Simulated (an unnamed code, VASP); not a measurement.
**Ta3N in VASP and in the unnamed code**

```xyz
4
Lattice="2.9905 0.0000 0.0000 -1.4952 2.5898 0.0000 0.0000 0.0000 7.6030" Properties=species:S:1:pos:R:3 pbc="T T T"
Ta    0.0000    0.0000    3.8015
Ta    0.0000    1.7266    1.3345
Ta    1.4952    0.8633    6.2686
N     0.0000    0.0000    0.0000
```

Alike in both runs: task single point; functional r2SCAN; k mesh 18 × 18 × 6; occupations gaussian, width 0.15 eV; no spin polarisation.

|  | VASP | unnamed code |
| --- | --- | --- |
| version | VASP 6.6.1 | unnamed code |
| potentials or method | VASP PAW PBE potentials, release 64 (Ta_pv, N) | scalar-relativistic, plane waves, PAW |
| plane-wave cutoff (eV) | 520 | 500 |
| valence electrons in the cell | 38 | 44 |

The unnamed code gave:

```
gap on the k mesh at the Fermi level (eV) : none
pressure (GPa)                            : 0.0
rms of the force components (eV/Å)        : 0.001
```

**Question.** What did VASP give for the same quantities?

**Answer.** gap on the k mesh at the Fermi level (eV): none; pressure (GPa): 1.0; rms of the force components (eV/Å): 0.026.

VASP's potentials were made for PBE, not for r2SCAN. Atom by atom the forces differ by 0.027 eV/Å (rms over components). A gap of «none» marks a metal or a gap that the smearing closes. VASP's potentials hold 38 valence electrons a cell and the unnamed code's 44, so a difference there can come from the potentials and not from the codes.

Spin-orbit coupling is off throughout.

Run times:

|  | VASP | unnamed code |
| --- | --- | --- |
| wall time | not given | 48 s |
| run on | 1 core | 1 thread |
| processor | virtual AMD Turin | Intel Xeon at 2.5 GHz (Skylake/Cascade Lake) |
| launch command | `mpirun -np 1 vasp_std > vasp.out` | `dft run input.yaml --threads 1 --pin off --max-ram 2560MiB --backend cpu --events-out ev --progress --plain --runs-dir out` |

Each run was timed once on a shared host, so it is rough. A time includes anything else that the run computed. The unnamed code was a development build.
